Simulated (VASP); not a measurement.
The system is CrSbC3.

```
Cr Sb C
1.0
     3.75353    0.00000    0.00000
     0.00000    3.75353    0.00000
     0.00000    0.00000    3.80057
Cr Sb C
1 1 3
Cartesian
  1.8768 1.8768 1.9573
  0.0000 0.0000 0.0000
  1.8768 1.8768 3.7056
  0.0000 1.8768 1.8433
  1.8768 0.0000 1.8433
```

| Item | Value |
| --- | --- |
| Program | VASP 6.6.1 |
| Task | relaxation of cell and atoms |
| Functional | PBE |
| Potentials or basis | VASP PAW PBE potentials, release 64 (Cr_sv, Sb_d_GW, C) |
| Cutoff | 700 eV |
| k mesh | 4 × 4 × 4 |
| Occupations | gaussian, width 0.1 eV |
| Spin | no spin polarisation |

At the start: pressure 25.2 GPa; volume 10.71 Å³/atom.

Q: Where does the relaxation end?

A: Over 9 steps the energy falls by 103.9 meV/atom and the volume is 11.95 Å³/atom (+11.6 %); space group P4mm (No. 99, to 0.1 Å) before and after.

Step by step:
| step | energy change (eV) | largest force (eV/Å) | pressure (GPa) | volume (Å³) |
| --- | --- | --- | --- | --- |
| 1 | 0.0000 | 2.1507 | 25.24 | 53.55 |
| 2 | -0.0175 | 0.6296 | -16.53 | 67.71 |
| 3 | -0.5092 | 0.1496 | -0.55 | 59.94 |
| 4 | -0.5095 | 0.1396 | -0.11 | 59.80 |
| 5 | -0.5094 | 0.1306 | 0.27 | 59.67 |
| 6 | -0.5112 | 0.1416 | 0.23 | 59.68 |
| 7 | -0.5162 | 0.1340 | 0.10 | 59.72 |
| 8 | -0.5189 | 0.1048 | -0.30 | 59.78 |
| 9 | -0.5196 | 0.0230 | -0.13 | 59.76 |

Final structure:
```
Cr Sb C
1.0
     3.88801    0.00000    0.00000
     0.00000    3.88801    0.00000
     0.00000    0.00000    3.95317
Cr Sb C
1 1 3
Direct
  0.50000 0.50000 0.51988
  0.00000 0.00000 0.00277
  0.50000 0.50000 0.99102
  0.00000 0.50000 0.47316
  0.50000 0.00000 0.47316
```

Caveat: the k points lie up to 0.40 Å⁻¹ apart in the final cell, too coarse for converged energies and pressures of a metal; an odd number of electrons without spin polarisation forces a metal; a magnetic or distorted state may lie lower; the run has no spin polarisation.

Cost: the PBE cell relaxation behind this (5 atoms in its input) took 5.1 min (wall time) on one MPI rank of Intel Xeon Platinum 8488C (Sapphire Rapids). Launch command: `mpirun -np 1 vasp_std > vasp.out`. The host was shared with other jobs, which can slow a run.
